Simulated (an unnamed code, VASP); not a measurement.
One calculation of TiAl, two programs

```
Ti Al
1.0
     2.95425    0.00467   -0.03312
    -1.47308    2.56079   -0.03310
    -0.05403   -0.09356    4.68622
Ti Al
1 1
Direct
  0.02014 0.97986 0.00000
  0.31320 0.68680 0.50000
```

Alike in both runs: task single point; functional PBE; k mesh 14 × 14 × 8; occupations gaussian, width 0.1 eV; no spin polarisation.

```csv
,VASP,unnamed code
version,VASP 6.6.1,unnamed code
potentials or method,"VASP PAW PBE potentials, release 64 (Ti_sv, Al)","scalar-relativistic, plane waves, PAW"
plane-wave cutoff (eV),500,420
valence electrons in the cell,15,15
```

|  | VASP | unnamed code | unnamed code less VASP |
| --- | --- | --- | --- |
| gap on the k mesh at the Fermi level (eV) | none | none | - |
| pressure (GPa) | -5.0 | -4.9 | +0.06 |
| traceless stress, the component that is largest in VASP (GPa) | -2.33 | -2.33 | 0.000 |
| rms of the force components (eV/Å) | 0.257 | 0.257 | +0.0002 |

Atom by atom the forces differ by 0.000 eV/Å (rms over components). A gap of «none» marks a metal or a gap that the smearing closes. With one functional, cell and mesh, what is left measures potentials, basis and numerics. The unnamed code's warnings: near symmetry operations not taken.
